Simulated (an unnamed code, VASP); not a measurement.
Al: VASP beside the unnamed code

File INCAR:

```
SYSTEM = Al
  PREC = Accurate
  ENCUT = 520
  EDIFF = 1E-7
  ISMEAR = 0
  SIGMA = 0.15
  LREAL = .FALSE.
  LASPH = .TRUE.
  NELM = 80
  ALGO = Fast
  ISIF = 2
  LWAVE = .FALSE.
  LCHARG = .FALSE.
  GGA = PS
  NBANDS = 10
```

File KPOINTS:

```
Automatic mesh
0
G
  24 24 14
  0 0 0
```

POSCAR

```
Al
1.0
    2.9925736898      0.0000000000      0.0000000000
   -1.4962868449      2.5916448380      0.0000000000
    0.0000000000      0.0000000000      4.6373162797
Al
2
Direct
    0.6666666667      0.3333333333      0.7500000000
    0.3333333333      0.6666666667      0.2500000000
```

Input for the unnamed code:

```yaml
crystal:
  lattice:
    - [2.9925736898, 0.0, 0.0]
    - [-1.4962868449, 2.591644838, 0.0]
    - [0.0, 0.0, 4.6373162797]
  atoms:
    - { symbol: Al, position: [0.6666666667, 0.3333333333, 0.75] }
    - { symbol: Al, position: [0.3333333333, 0.6666666667, 0.25] }
basis:
  ecutwfc: 420
kpoints:
  mp_grid: { grid: [24, 24, 14] }
hamiltonian:
  xc: pbesol
scf:
  occupations: { method: gaussian, width: 0.15 }
output:
  forces: true
  stress: true
  eigenvalues: true
```

Change from the starting cell: strain +0.050 along x and y, +0.000 along z, atoms carried along.

Alike in both runs: task single point; functional PBEsol; k mesh 24 × 24 × 14; occupations gaussian, width 0.15 eV; no spin polarisation.

```csv
,VASP,unnamed code
version,VASP 6.6.1,unnamed code
potentials or method,"VASP PAW PBE potentials, release 64 (Al)","scalar-relativistic, plane waves, PAW"
plane-wave cutoff (eV),520,420
valence electrons in the cell,6,6
```

```tsv
	VASP	unnamed code	unnamed code less VASP
gap on the k mesh at the Fermi level (eV)	none	none	-
pressure (GPa)	-5.9	-5.9	-0.04
traceless stress, the component that is largest in VASP (GPa)	1.90	1.89	-0.011
```

VASP's potentials were made for PBE, not for PBEsol. A gap of «none» marks a metal or a gap that the smearing closes.

How long it took:

|  | VASP | unnamed code |
| --- | --- | --- |
| wall time | not given | 6.9 s |
| run on | 1 core | 2 threads |
| processor | AMD EPYC 7R43 (Zen 3) | AMD EPYC (Zen 3) |
| launch command | `mpirun -np 1 vasp_std > vasp.out` | `dft run input.yaml --threads 2 --pin off --max-ram 5120MiB --backend cpu --events-out ev --progress --plain --runs-dir out` |

Each run was timed once on a host shared with other jobs, which can slow it. A time includes anything else that the run computed. The unnamed code was a development build. These times show the scale of the cost.
